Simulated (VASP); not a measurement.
# La (Pm-3n) in VASP: a series of runs, part 2 of 2

VASP 6.6.1.

### 3 Single point, PBEsol

Input file INCAR:

```
SYSTEM = La
ALGO     = Normal         ! electronic algorithm
EDIFF    = 1E-6           ! SCF threshold, eV
ENCUT    = 520            ! plane-wave cutoff, eV
GGA      = PS             ! functional
ISIF     = 2              ! what is computed and relaxed
ISMEAR   = -1             ! smearing method
LASPH    = .True.         ! aspherical terms in the spheres
LCHARG   = .False.        ! write CHGCAR
LREAL    = .False.        ! projectors in reciprocal space
LWAVE    = .False.        ! write WAVECAR
NBANDS   = 54             ! bands
NELM     = 100            ! most SCF steps
PREC     = Accurate       ! precision mode
SIGMA    = 0.1            ! smearing width, eV
```

Input file KPOINTS:

```
k-points
0
Gamma
  5 5 5
  0 0 0
```

Input file POSCAR:

```
La
1.0
    6.4634550875      0.0000000000      0.0000000000
    0.0000000000      6.4634550875      0.0000000000
    0.0000000000      0.0000000000      6.4634550875
La
8
Direct
    0.0000000000      0.0000000000      0.0000000000
    0.5000000000      0.5000000000      0.5000000000
    0.2500000000      0.0000000000      0.5000000000
    0.7500000000      0.0000000000      0.5000000000
    0.5000000000      0.2500000000      0.0000000000
    0.5000000000      0.7500000000      1.0000000000
    1.0000000000      0.5000000000      0.2500000000
    1.0000000000      0.5000000000      0.7500000000
```

Potentials or basis: VASP PAW PBE potentials, release 64 (La).

On the command line:

```sh
> cat potpaw_PBE.64/La/POTCAR > POTCAR
> mpirun -np 1 vasp_std > vasp.out
```

OUTCAR:

```text
SYSTEM = La
   EDIFF = 1E-6
   ENCUT = 520
   GGA = PS
   ISIF = 2
   ISMEAR = -1
   LASPH = .True.
   LREAL = .False.
   NELM = 100
   PREC = Accurate

 ion  position               nearest neighbor table
   1  0.000  0.000  0.000-   3 3.61   4 3.61   5 3.61   6 3.61   7 3.61   8 3.61   3 3.61   4 3.61
                             7 3.61   8 3.61   5 3.61   6 3.61
   2  0.500  0.500  0.500-   3 3.61   4 3.61   5 3.61   6 3.61   7 3.61   8 3.61   5 3.61   6 3.61
                             3 3.61   4 3.61   7 3.61   8 3.61
   3  0.250  0.000  0.500-   4 3.23   4 3.23   1 3.61   1 3.61   2 3.61   2 3.61
   4  0.750  0.000  0.500-   3 3.23   3 3.23   1 3.61   1 3.61   2 3.61   2 3.61
   5  0.500  0.250  0.000-   6 3.23   6 3.23   1 3.61   2 3.61   2 3.61   1 3.61
   6  0.500  0.750  0.000-   5 3.23   5 3.23   1 3.61   2 3.61   2 3.61   1 3.61
   7  0.000  0.500  0.250-   8 3.23   8 3.23   1 3.61   2 3.61   1 3.61   2 3.61
   8  0.000  0.500  0.750-   7 3.23   7 3.23   1 3.61   2 3.61   1 3.61   2 3.61

  LATTYP: Found a simple cubic cell.
 ALAT       =     6.4634550875

  Lattice vectors:

 A1 = (   6.4634550875,   0.0000000000,   0.0000000000)
 A2 = (   0.0000000000,   6.4634550875,   0.0000000000)
 A3 = (   0.0000000000,   0.0000000000,   6.4634550875)

Analysis of symmetry for initial positions (statically):
=====================================================================
 Subroutine PRICEL returns:
 Original cell was already a primitive cell.

 Routine SETGRP: Setting up the symmetry group for a
 simple cubic supercell.

 Subroutine GETGRP returns: Found 48 space group operations
 (whereof 24 operations were pure point group operations)
 out of a pool of 48 trial point group operations.

The static configuration has the point symmetry T_h .
 The point group associated with its full space group is O_h .

Analysis of symmetry for dynamics (positions and initial velocities):
=====================================================================
[... 132 lines left out ...]
   LORBIT       =      0    0 simple, 1 ext, 2 COOP (PROOUT), +10 PAW based schemes
   GGA     = PS    functional components
   LHFCALC =     F    Hartree Fock is set to
   AEXX    =    0.0000 exact exchange contribution
   IVDW    =     0    specifies the selected vdW correction
   LEPSILON=     F    determine dielectric tensor
   LRPA    =     F    only Hartree local field effects (RPA)
 non-spin polarized calculation
  energy-cutoff  :      520.00
  volume of cell :      270.02
 maximum number of plane-waves:      7289
   NGX = 25   NGY = 25   NGZ = 25

 number of electron      87.9999984 magnetization

 Free energy of the ion-electron system (eV)
  ---------------------------------------------------
  ext. energy  EPLUGINS =         0.00000000
  ---------------------------------------------------
  free energy    TOTEN  =       -42.10768869 eV

  energy without entropy =      -41.63798239  energy(sigma->0) =      -41.87283554

 E-fermi :   8.6022     XC(G=0): -10.0662

 val. band max:        8.5625613152   @ k =   0.4000   0.4000   0.2000
 cond. band min:       8.6148512791   @ k =   0.4000   0.4000   0.2000
 fundamental gap:      0.0522899639
 Fermi energy:         8.6021890076

 k-point     1 :       0.0000    0.0000    0.0000
  band No.  band energies     occupation
      1     -24.0804      2.00000
      2     -23.8751      2.00000
      3     -23.8751      2.00000
      4     -23.7929      2.00000
      5     -23.6886      2.00000
      6     -23.5947      2.00000
[... 559 lines left out ...]
     53       9.6734      0.00004
     54      10.0798      0.00000

------------------------ aborting loop because EDIFF is reached ----------------------------------------

  FORCE on cell =-STRESS in cart. coord.  units (eV):
  Direction    XX          YY          ZZ          XY          YZ          ZX
  --------------------------------------------------------------------------------------
  -------------------------------------------------------------------------------------
  Total       -0.3286891     -0.3286891     -0.3286891      0.0000000      0.0000000     -0.0000000
  in kB       -1.9503010     -1.9503010     -1.9503010      0.0000000      0.0000000     -0.0000000
  external PRESSURE =      -1.9503010 kB  Pullay stress =       0.0000000 kB

 VOLUME and BASIS-vectors are now :
 -----------------------------------------------------------------------------
  energy-cutoff  :      520.00
  volume of cell :      270.02
      direct lattice vectors                 reciprocal lattice vectors
     6.463455087  0.000000000  0.000000000     0.154716013  0.000000000  0.000000000
     0.000000000  6.463455087  0.000000000     0.000000000  0.154716013  0.000000000
     0.000000000  0.000000000  6.463455087     0.000000000  0.000000000  0.154716013

 POSITION                                       TOTAL-FORCE (eV/Angst)
 -----------------------------------------------------------------------------------
      0.00000      0.00000      0.00000         0.000000      0.000000     -0.000000
      3.23173      3.23173      3.23173         0.000000      0.000000     -0.000000
      1.61586      0.00000      3.23173        -0.000000     -0.000000     -0.000000
      4.84759      0.00000      3.23173         0.000000     -0.000000      0.000000
      3.23173      1.61586      0.00000         0.000000     -0.000000     -0.000000
      3.23173      4.84759      0.00000        -0.000000      0.000000      0.000000
      0.00000      3.23173      1.61586         0.000000      0.000000     -0.000000
      0.00000      3.23173      4.84759         0.000000      0.000000      0.000000
 -----------------------------------------------------------------------------------
    total drift:                                0.000000     -0.000000      0.000000

  FREE ENERGIE OF THE ION-ELECTRON SYSTEM (eV)
  ---------------------------------------------------
  free  energy   TOTEN  =       -42.1076886894 eV

  energy  without entropy=      -41.6379823920  energy(sigma->0) =      -41.87283554
```

OSZICAR:

```text
N       E                     dE             d eps       ncg     rms          rms(c)
DAV:   1     0.127122715158E+04    0.12712E+04   -0.28307E+04  1088   0.227E+03
DAV:   2     0.340819432029E+03   -0.93041E+03   -0.90414E+03  1616   0.487E+02
DAV:   3     0.109254658555E+02   -0.32989E+03   -0.32482E+03  1880   0.337E+02
[... 11 lines left out ...]
DAV:  15    -0.421075118037E+02   -0.26639E-03   -0.73612E-04  1824   0.141E-01    0.848E-02
DAV:  16    -0.421076063035E+02   -0.94500E-04   -0.19588E-04  2120   0.724E-02    0.660E-02
DAV:  17    -0.421076802301E+02   -0.73927E-04   -0.35948E-04  1632   0.103E-01    0.103E-02
DAV:  18    -0.421076884261E+02   -0.81960E-05   -0.55311E-05  1520   0.384E-02    0.186E-03
DAV:  19    -0.421076886894E+02   -0.26331E-06   -0.42005E-06  1208   0.209E-02
   1 F= -.42107689E+02 E0= -.41872836E+02  d E =-.469706E+00
```

It took 5.5 min on 1 thread of Intel Xeon Platinum 8259CL at 2.50GHz (Skylake/Cascade Lake), shared host; peak memory 0.38 GiB.

What came out:

```
Free energy            : -42.1077 eV
Pressure               : -0.2 GPa
Band gap on the k mesh : zero (bands 44 and 45 overlap by 0.18 eV)
```

Caveat: the PAW data sets were made with another functional, which shifts forces and pressure a little; spin-orbit coupling is left out, which moves the levels of the heavy elements.

### 4 Relaxation of cell and atoms, PBEsol

This run uses another cell than the first one, of 37.42 Å³/atom.

Input file INCAR:

```
PREC = Accurate
ENCUT = 600
EDIFF = 1E-6
ISMEAR = -1
SIGMA = 0.1
LREAL = F
LASPH = T
NELM = 100
ALGO = Normal
ISIF = 3
LWAVE = F
LCHARG = F
GGA = PS
IBRION = 2
NSW = 80
EDIFFG = -0.01
```

Input file KPOINTS:

```
regular mesh
0
Gamma
  4 4 4
```

Input file POSCAR:

```
La
1.0
    6.6892978819      0.0000000000      0.0000000000
    0.0000000000      6.6892978819      0.0000000000
    0.0000000000      0.0000000000      6.6892978819
La
8
Direct
    0.0000000000      0.0000000000      0.0000000000
    0.5000000000      0.5000000000      0.5000000000
    0.2500000000      0.0000000000      0.5000000000
    0.7500000000      0.0000000000      0.5000000000
    0.5000000000      0.2500000000      0.0000000000
    0.5000000000      0.7500000000      0.0000000000
    0.0000000000      0.5000000000      0.2500000000
    0.0000000000      0.5000000000      0.7500000000
```

On the command line:

```sh
> cat potpaw_PBE.64/La/POTCAR > POTCAR
> mpirun -np 1 vasp_std > vasp.out
```

Wall time 31 min (1 thread of Intel Xeon 8481C, shared host); peak memory 0.5 GiB.

Results (log left out):

- Free energy: -42.0992 eV
- Relaxed volume: 33.86 Å³/atom
- Relaxed cell: a = 6.470 Å, b = 6.470 Å, c = 6.470 Å, α = 90.00°, β = 90.00°, γ = 90.00°
- Space group after relaxing (to 0.1 Å): Pm-3n (No. 223)
- Energy gained by relaxing: 29.1 meV/atom
- Ionic steps: 3
- Pressure after relaxing: 0.0 GPa
- Band gap on the k mesh: zero (bands 44 and 45 overlap by 0.02 eV)

Step by step:
| step | energy change (eV) | largest force (eV/Å) | pressure (GPa) | volume (Å³) |
| --- | --- | --- | --- | --- |
| 1 | 0.0000 | 0.0000 | -2.44 | 299.32 |
| 2 | -0.2260 | 0.0000 | -0.47 | 275.31 |
| 3 | -0.2330 | 0.0000 | -0.02 | 270.87 |

Final structure:
```yaml
crystal:
  lattice:
    - [6.47027, 0.00000, 0.00000]
    - [0.00000, 6.47027, 0.00000]
    - [0.00000, 0.00000, 6.47027]
  atoms:
    - { symbol: La, position: [0.00000, 0.00000, 0.00000] }
    - { symbol: La, position: [0.50000, 0.50000, 0.50000] }
    - { symbol: La, position: [0.25000, 0.00000, 0.50000] }
    - { symbol: La, position: [0.75000, 0.00000, 0.50000] }
    - { symbol: La, position: [0.50000, 0.25000, 0.00000] }
    - { symbol: La, position: [0.50000, 0.75000, 0.00000] }
    - { symbol: La, position: [0.00000, 0.50000, 0.25000] }
    - { symbol: La, position: [0.00000, 0.50000, 0.75000] }
```

Levels at points of the mesh, in eV from the Fermi level:
```
           k point  band 41  band 42  band 43  band 44  band 45  band 46  band 47  band 48
(0.00, 0.00, 0.00)    -0.35    -0.35    -0.33    -0.31     0.40     0.40     0.40     0.72
(0.50, 0.00, 0.00)    -0.45    -0.45    -0.35    -0.35     0.50     0.50     0.56     0.56
(0.50, 0.50, 0.00)    -0.14    -0.11    -0.09    -0.05     0.02     0.43     0.47     0.47
(0.50, 0.50, 0.50)    -0.46    -0.46    -0.12    -0.12     0.17     0.17     0.17     0.17
```

Caveat: the PAW data sets were made with another functional, which shifts forces and pressure a little; spin-orbit coupling is left out, which moves the levels of the heavy elements.

### 5 Summary

| task | cell | k mesh | cutoff (eV) | gap on the mesh (eV) | pressure (GPa) |
| --- | --- | --- | --- | --- | --- |
| single point | a = 6.463 Å, 8 atoms | 4 × 4 × 4 | 520 | none | 0.1 |
| single point | a = 6.463 Å, 8 atoms | 5 × 5 × 5 | 520 | none | -0.2 |
| relaxation of cell and atoms | relaxed from a = 6.689 Å, 8 atoms | 4 × 4 × 4 | 600 | none | 0.0 |

Alike in all rows: level PBEsol; potentials or basis VASP PAW PBE potentials, release 64 (La); no spin polarisation; smearing fermi-dirac 0.1 eV.

Caveats: the PAW data sets were made with another functional, which shifts forces and pressure a little; spin-orbit coupling is left out, which moves the levels of the heavy elements.

Total energies depend on the potentials used, so only differences within one code and one set of settings carry meaning.

The gap in the log of VASP goes by the Fermi energy; the results here count the filled bands.